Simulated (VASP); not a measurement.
Wanted: the native input for a VASP 6.6.1 run.

```
Task                   : single point
Functional             : PBEsol
Potentials or basis    : VASP PAW PBE potentials, release 64 (Ac, Cu, Si)
Cutoff                 : 520 eV
k mesh                 : 6 × 6 × 4
Occupations            : gaussian, width 0.05 eV
Spin                   : no spin polarisation
Dipole correction      : no
Further INCAR settings : ALGO = Normal; EDIFF = 1e-06; NBANDS = 20
```

The structure of AcCuSi lies in POSCAR:

```
AcCuSi
1.0
    4.4787948561      0.0000000000      0.0000000000
   -2.2393974280      3.8787501237      0.0000000000
    0.0000000000      0.0000000000      4.8234694768
Ac Cu Si
1 1 1
Direct
    0.0000000000      0.0000000000      0.0000000000
    0.6666666667      0.3333333333      0.5000000000
    0.3333333333      0.6666666667      0.5000000000
```

One way to write it, as run:

INCAR

```
  PREC = Accurate
  ENCUT = 520
  EDIFF = 1E-6
  ISMEAR = 0
  SIGMA = 0.05
  LREAL = F
  LASPH = T
  NELM = 100
  ALGO = Normal
  ISIF = 2
  LWAVE = F
  LCHARG = F
  GGA = PS
  NBANDS = 20
```

KPOINTS

```
regular mesh
0
Gamma
  6 6 4
```

Potentials or basis: VASP PAW PBE potentials, release 64 (Ac, Cu, Si).

Run with:

```bash
$ cat potpaw_PBE.64/Ac/POTCAR potpaw_PBE.64/Cu/POTCAR potpaw_PBE.64/Si/POTCAR > POTCAR
$ mpirun -np 1 vasp_std > vasp.out
```

Results of the run:

```
Pressure               : -11.2 GPa
Band gap on the k mesh : zero (bands 13 and 14 overlap by 0.94 eV)
```

Caveat: the cell stands under tension; the PAW data sets were made with another functional, which shifts forces and pressure a little; spin-orbit coupling is left out, which moves the levels of the heavy elements.

Wall time 43 s on 1 thread of Intel(R) Xeon(R) Platinum 8259CL CPU @ 2.50GHz (Skylake/Cascade Lake), with other jobs on the host, peak memory 0.24 GiB.
